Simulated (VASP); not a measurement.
# Si3Sn2 (P-4m2) in VASP: notebook

Si3Sn2 is run at these levels: PBE; tasks: single point, relaxation of shape and atoms at fixed volume.

All numbers are computed with VASP 6.6.1; they aren't measurements. Logs are shortened: lines on timing, memory, paths and dates and some standing lists are left out, and cuts for length are marked.

## Step 1: The cell of the first run

Symmetry: P-4m2, No. 115, tetragonal system. The conventional cell has a = 4.024 Å, b = 4.024 Å, c = 6.670 Å, α = 90.00°, β = 90.00°, γ = 90.00°. Within 3.3 Å of Si (site symmetry -4m2) lie 4 Si at 2.49 Å and 4 Sn at 3.08 Å. Si (site symmetry 2mm) has 2 Si at 2.49 Å and 5 Sn at 2.87 to 2.97 Å within 3.3 Å. Sn (site symmetry 2mm) has 8 Si at 2.87 to 3.80 Å and 8 Sn at 3.49 to 4.02 Å within 4.1 Å.

The cell was generated, and may not be a known phase.

## Step 2: Single point, PBE

Contents of INCAR:

```
SYSTEM = Si3Sn2
ALGO     = Normal         ! electronic algorithm
EDIFF    = 1E-6           ! SCF threshold, eV
ENCUT    = 500            ! plane-wave cutoff, eV
GGA      = PE             ! functional
GGA_COMPAT= .False.      
ISIF     = 2              ! what is computed and relaxed
ISMEAR   = 0              ! smearing method
LASPH    = .True.         ! aspherical terms in the spheres
LCHARG   = .False.        ! write CHGCAR
LREAL    = .False.        ! projectors in reciprocal space
LWAVE    = .False.        ! write WAVECAR
NBANDS   = 28             ! bands
NELM     = 120            ! most SCF steps
PREC     = Accurate       ! precision mode
SIGMA    = 0.1            ! smearing width, eV
```

Contents of KPOINTS:

```
k-points
0
Gamma
  4 4 4
  0 0 0
```

Contents of POSCAR:

```
Si3Sn2
1.0
    4.0240717947      0.0000000000      0.0000000000
    0.0000000000      4.0240717947      0.0000000000
    0.0000000000      0.0000000000      6.6704044287
Si Sn
3 2
Direct
    0.0000000000      0.0000000000      0.0000000000
    0.5000000000      0.0000000000      0.7789075426
    0.0000000000      0.5000000000      0.2210924574
    0.5000000000      0.0000000000      0.3488224969
    0.0000000000      0.5000000000      0.6511775031
```

Potentials or basis: VASP PAW PBE potentials, release 64 (Si, Sn_d).

Run with:

```console
$ cat potpaw_PBE.64/Si/POTCAR potpaw_PBE.64/Sn_d/POTCAR > POTCAR
$ mpirun -np 1 vasp_std > vasp.out
```

OUTCAR:

```text
SYSTEM = Si3Sn2
   EDIFF = 1E-6
   ENCUT = 500
   GGA = PE
   ISIF = 2
   ISMEAR = 0
   LASPH = .True.
   LREAL = .False.
   NELM = 120
   PREC = Accurate

 ion  position               nearest neighbor table
   1  0.000  0.000  0.000-   2 2.49   3 2.49   3 2.49   2 2.49   4 3.08   5 3.08   5 3.08   4 3.08

   2  0.500  0.000  0.779-   1 2.49   1 2.49   4 2.87   5 2.97   5 2.97   5 2.97   5 2.97
   3  0.000  0.500  0.221-   1 2.49   1 2.49   5 2.87   4 2.97   4 2.97   4 2.97   4 2.97
   4  0.500  0.000  0.349-   2 2.87   3 2.97   3 2.97   3 2.97   3 2.97   1 3.08   1 3.08   5 3.49
                             5 3.49   5 3.49   5 3.49
   5  0.000  0.500  0.651-   3 2.87   2 2.97   2 2.97   2 2.97   2 2.97   1 3.08   1 3.08   4 3.49
                             4 3.49   4 3.49   4 3.49

  LATTYP: Found a simple tetragonal cell.
 ALAT       =     4.0240717947
 C/A-ratio  =     1.6576256014

  Lattice vectors:

 A1 = (   4.0240717947,   0.0000000000,   0.0000000000)
 A2 = (   0.0000000000,   4.0240717947,   0.0000000000)
 A3 = (   0.0000000000,   0.0000000000,   6.6704044287)

Analysis of symmetry for initial positions (statically):
=====================================================================
 Subroutine PRICEL returns:
 Original cell was already a primitive cell.

 Routine SETGRP: Setting up the symmetry group for a
 simple tetragonal supercell.

 Subroutine GETGRP returns: Found  8 space group operations
 (whereof  8 operations were pure point group operations)
 out of a pool of 16 trial point group operations.

The static configuration has the point symmetry D_2d.

Analysis of symmetry for dynamics (positions and initial velocities):
=====================================================================
 Subroutine PRICEL returns:
 Original cell was already a primitive cell.

 Routine SETGRP: Setting up the symmetry group for a
 simple tetragonal supercell.

 Subroutine GETGRP returns: Found  8 space group operations
 (whereof  8 operations were pure point group operations)
 out of a pool of 16 trial point group operations.

The dynamic configuration has the point symmetry D_2d.

 Subroutine INISYM returns: Found  8 space group operations
 (whereof  8 operations are pure point group operations),
 and found     1 'primitive' translations

----------------------------------------------------------------------------------------

                                     Primitive cell

  volume of cell :     108.0149

  direct lattice vectors                    reciprocal lattice vectors
     4.024071795  0.000000000  0.000000000     0.248504513  0.000000000  0.000000000
     0.000000000  4.024071795  0.000000000     0.000000000  0.248504513  0.000000000
     0.000000000  0.000000000  6.670404429     0.000000000  0.000000000  0.149915947

  length of vectors
     4.024071795  4.024071795  6.670404429     0.248504513  0.248504513  0.149915947

  position of ions in fractional coordinates (direct lattice)
     0.000000000  0.000000000  0.000000000
     0.500000000  0.000000000  0.778907543
     0.000000000  0.500000000  0.221092457
     0.500000000  0.000000000  0.348822497
     0.000000000  0.500000000  0.651177503

  ion indices of the primitive-cell ions
   primitive index   ion index
                 1           1
                 2           2
                 3           3
                 4           4
                 5           5

----------------------------------------------------------------------------------------

 KPOINTS: k-points

Automatic generation of k-mesh.
 Grid dimensions read from file:
 generate k-points for:    4    4    4

 Generating k-lattice:

  Cartesian coordinates                     Fractional coordinates (reciprocal lattice)
     0.062126128  0.000000000  0.000000000     0.250000000  0.000000000  0.000000000
     0.000000000  0.062126128  0.000000000     0.000000000  0.250000000  0.000000000
     0.000000000  0.000000000  0.037478987     0.000000000  0.000000000  0.250000000

  Length of vectors
     0.062126128  0.062126128  0.037478987

  Shift w.r.t. Gamma in fractional coordinates (k-lattice)
     0.000000000  0.000000000  0.000000000

 Subroutine IBZKPT returns following result:
 ===========================================

 Found     18 irreducible k-points:

 Following reciprocal coordinates:
            Coordinates               Weight
  0.000000  0.000000  0.000000      1.000000
  0.250000  0.000000  0.000000      4.000000
  0.500000  0.000000  0.000000      2.000000
  0.250000  0.250000  0.000000      4.000000
  0.500000  0.250000  0.000000      4.000000
  0.500000  0.500000  0.000000      1.000000
[... 10 lines left out ...]
  0.500000  0.250000  0.500000      4.000000
  0.500000  0.500000  0.500000      1.000000
   k-points           NKPTS =     18   k-points in BZ     NKDIM =     18   number of bands    NBANDS=     28
   number of dos      NEDOS =    301   number of ions     NIONS =      5
   total plane-waves  NPLWV =  45000
   dimension x,y,z NGX =    30 NGY =   30 NGZ =   50
   dimension x,y,z NGXF=    60 NGYF=   60 NGZF=  100
   ions per type =               3   2
   NGX,Y,Z   is equivalent  to a cutoff of  12.39, 12.39, 12.46 a.u.
   NGXF,Y,Z  is equivalent  to a cutoff of  24.79, 24.79, 24.92 a.u.
 SYSTEM =  Si3Sn2
   PREC   = accura    normal or accurate (medium, high low for compatibility)
   ISTART =      0    job   : 0-new  1-cont  2-samecut
   ICHARG =      2    charge: 1-file 2-atom 10-const
   ISPIN  =      1    spin polarized calculation?
   LNONCOLLINEAR =      F non collinear calculations
   LSORBIT =      F    spin-orbit coupling
   LASPH  =      T    aspherical Exc in radial PAW
   ENCUT  =  500.0 eV  36.75 Ry    6.06 a.u.   7.34  7.34 12.16*2*pi/ulx,y,z
   NELM   =    120;   NELMIN=  2; NELMDL= -5     # of ELM steps
   EDIFF  = 0.1E-05   stopping-criterion for ELM
   LREAL  =      F    real-space projection
   EDIFFG = 0.1E-04   stopping-criterion for IOM
   NSW    =      0    number of steps for IOM
   IBRION =     -1    ionic relax: 0-MD 1-quasi-New 2-CG
   NFREE  =      0    steps in history (QN), initial steepest desc. (CG)
   ISIF   =      2    stress and relaxation
   ISYM   =      2    0-nonsym 1-usesym 2-fastsym
   POTIM  = 0.5000    time-step for ionic-motion
   TEBEG  =    0.0;   TEEND  =   0.0 temperature during run
   PSTRESS=    0.0 pullay stress
   NELECT =      40.0000    total number of electrons
   NUPDOWN=      -1.0000    fix difference up-down
   EMIN   =  10.00;   EMAX   =-10.00  energy-range for DOS
   EFERMI =   0.00;   METHOD = LEGACY
   ISMEAR =     0;   SIGMA  =   0.10  broadening in eV -4-tet -1-fermi 0-gaus
   EFERMI_NEDOS =   21; number of points for ismear=-14 and -15
   IALGO  =     38    algorithm
   IMIX   =      4    mixing-type and parameters
     AMIX     =   0.40;   BMIX     =  1.00
     AMIX_MAG =   1.60;   BMIX_MAG =  1.00
  volume/ion in A,a.u.               =      21.60       145.78
  Fermi-wavevector in a.u.,A,eV,Ry     =   1.175620  2.221600 18.804372  1.382082
  Thomas-Fermi vector in A             =   2.311998
   LORBIT       =      0    0 simple, 1 ext, 2 COOP (PROOUT), +10 PAW based schemes
   GGA     = PE    functional components
   LHFCALC =     F    Hartree Fock is set to
   AEXX    =    0.0000 exact exchange contribution
   IVDW    =     0    specifies the selected vdW correction
   LEPSILON=     F    determine dielectric tensor
   LRPA    =     F    only Hartree local field effects (RPA)
 non-spin polarized calculation
 Gauss-broadening in eV      SIGMA  =   0.10
  energy-cutoff  :      500.00
  volume of cell :      108.01
 maximum number of plane-waves:      2784
 NGX is ok and might be reduce to    30
   NGX = 15   NGY = 15   NGZ = 25

 number of electron      40.0000033 magnetization

 Free energy of the ion-electron system (eV)
  ---------------------------------------------------
  ext. energy  EPLUGINS =         0.00000000
  ---------------------------------------------------
  free energy    TOTEN  =       -22.27213330 eV

  energy without entropy =      -22.26214762  energy(sigma->0) =      -22.26714046

 E-fermi :   7.8671     XC(G=0): -10.2214

 val. band max:        7.7864197882   @ k =   0.2500   0.2500   0.0000
 cond. band min:       7.8831160284   @ k =   0.5000   0.0000   0.0000
 fundamental gap:      0.0966962402
 Fermi energy:         7.8671104652

 k-point     1 :       0.0000    0.0000    0.0000
  band No.  band energies     occupation
      1     -13.7855      2.00000
      2     -13.7688      2.00000
      3     -13.7638      2.00000
      4     -13.7638      2.00000
      5     -13.7628      2.00000
      6     -13.7271      2.00000
[... 20 lines left out ...]
     27      12.7224      0.00000
     28      13.5614      0.00000

 k-point     2 :       0.2500    0.0000    0.0000
  band No.  band energies     occupation
      1     -13.7791      2.00000
      2     -13.7741      2.00000
      3     -13.7683      2.00000
      4     -13.7596      2.00000
      5     -13.7473      2.00000
      6     -13.7385      2.00000
[... 20 lines left out ...]
     27      12.0461      0.00000
     28      12.6038      0.00000

 k-point     3 :       0.5000    0.0000    0.0000
  band No.  band energies     occupation
      1     -13.7815      2.00000
      2     -13.7758      2.00000
      3     -13.7684      2.00000
      4     -13.7599      2.00000
      5     -13.7401      2.00000
      6     -13.7333      2.00000
[... 20 lines left out ...]
     27      11.6579      0.00000
     28      11.9942      0.00000

 k-point     4 :       0.2500    0.2500    0.0000
  band No.  band energies     occupation
      1     -13.7858      2.00000
      2     -13.7731      2.00000
      3     -13.7660      2.00000
      4     -13.7596      2.00000
      5     -13.7358      2.00000
      6     -13.7298      2.00000
[... 392 lines left out ...]
     27      12.2649      0.00000
     28      12.9407      0.00000

 k-point    17 :       0.5000    0.2500    0.5000
  band No.  band energies     occupation
      1     -13.7901      2.00000
      2     -13.7824      2.00000
      3     -13.7544      2.00000
      4     -13.7467      2.00000
      5     -13.7440      2.00000
      6     -13.7393      2.00000
[... 20 lines left out ...]
     27      12.7123      0.00000
     28      13.5220      0.00000

 k-point    18 :       0.5000    0.5000    0.5000
  band No.  band energies     occupation
      1     -13.7873      2.00000
      2     -13.7727      2.00000
      3     -13.7726      2.00000
      4     -13.7726      2.00000
      5     -13.7257      2.00000
      6     -13.7257      2.00000
[... 20 lines left out ...]
     27      15.7999      0.00000
     28      16.4324      0.00000

------------------------ aborting loop because EDIFF is reached ----------------------------------------

  FORCE on cell =-STRESS in cart. coord.  units (eV):
  Direction    XX          YY          ZZ          XY          YZ          ZX
  --------------------------------------------------------------------------------------
  -------------------------------------------------------------------------------------
  Total        0.1233166      0.1233166      0.7392684      0.0000000      0.0000000     -0.0000000
  in kB        1.8291474      1.8291474     10.9655171      0.0000000      0.0000000     -0.0000000
  external PRESSURE =       4.8746039 kB  Pullay stress =       0.0000000 kB

 VOLUME and BASIS-vectors are now :
 -----------------------------------------------------------------------------
  energy-cutoff  :      500.00
  volume of cell :      108.01
      direct lattice vectors                 reciprocal lattice vectors
     4.024071795  0.000000000  0.000000000     0.248504513  0.000000000  0.000000000
     0.000000000  4.024071795  0.000000000     0.000000000  0.248504513  0.000000000
     0.000000000  0.000000000  6.670404429     0.000000000  0.000000000  0.149915947

 POSITION                                       TOTAL-FORCE (eV/Angst)
 -----------------------------------------------------------------------------------
      0.00000      0.00000      0.00000        -0.000000     -0.000000      0.000000
      2.01204      0.00000      5.19563        -0.000000     -0.000000      0.149567
      0.00000      2.01204      1.47478        -0.000000      0.000000     -0.149567
      2.01204      0.00000      2.32679         0.000000     -0.000000     -0.238125
      0.00000      2.01204      4.34362        -0.000000     -0.000000      0.238125
 -----------------------------------------------------------------------------------
    total drift:                                0.000000      0.000000     -0.000000

  FREE ENERGIE OF THE ION-ELECTRON SYSTEM (eV)
  ---------------------------------------------------
  free  energy   TOTEN  =       -22.2721333017 eV

  energy  without entropy=      -22.2621476171  energy(sigma->0) =      -22.26714046
```

It used 53 s of CPU time on 1 thread of Intel Xeon 8481C (shared host).

Results:

| Property | Result |
| --- | --- |
| Free energy | -22.2721 eV |
| Pressure | 0.5 GPa |
| Largest force | 0.238 eV/Å |
| Band gap on the k mesh | zero (bands 20 and 21 overlap by 3.33 eV) |

Forces in eV/Å, atoms in the order of the input:
```
Si   0.000  0.000  0.000
Si   0.000  0.000  0.150
Si   0.000  0.000 -0.150
Sn   0.000  0.000 -0.238
Sn   0.000  0.000  0.238
```

Levels at points of the mesh, in eV from the Fermi level:
```csv
k point,band 17,band 18,band 19,band 20,band 21,band 22,band 23,band 24
"(0.00, 0.00, 0.00)",-1.39,-0.95,-0.82,-0.82,0.05,0.88,0.88,0.89
"(0.50, 0.00, 0.00)",-2.22,-0.55,0.02,0.59,1.00,1.22,2.05,2.52
"(0.50, 0.50, 0.00)",-5.02,-3.75,-3.75,-3.13,-2.74,0.55,4.06,4.30
"(0.00, 0.00, 0.50)",-2.94,-2.12,-2.12,-2.12,0.63,1.75,2.91,2.91
"(0.50, 0.00, 0.50)",-2.23,-2.05,-0.94,0.20,0.26,0.36,1.28,1.70
"(0.50, 0.50, 0.50)",-4.70,-3.63,-1.06,-1.06,-0.18,0.06,0.15,0.15
```

Caveat: the k points lie up to 0.39 Å⁻¹ apart, too coarse for converged energies and pressures of a metal; spin-orbit coupling is left out, which moves the levels of the heavy elements.

[end of part 1 of 2]

The gap in the log of VASP goes by the Fermi energy; the results here count the filled bands.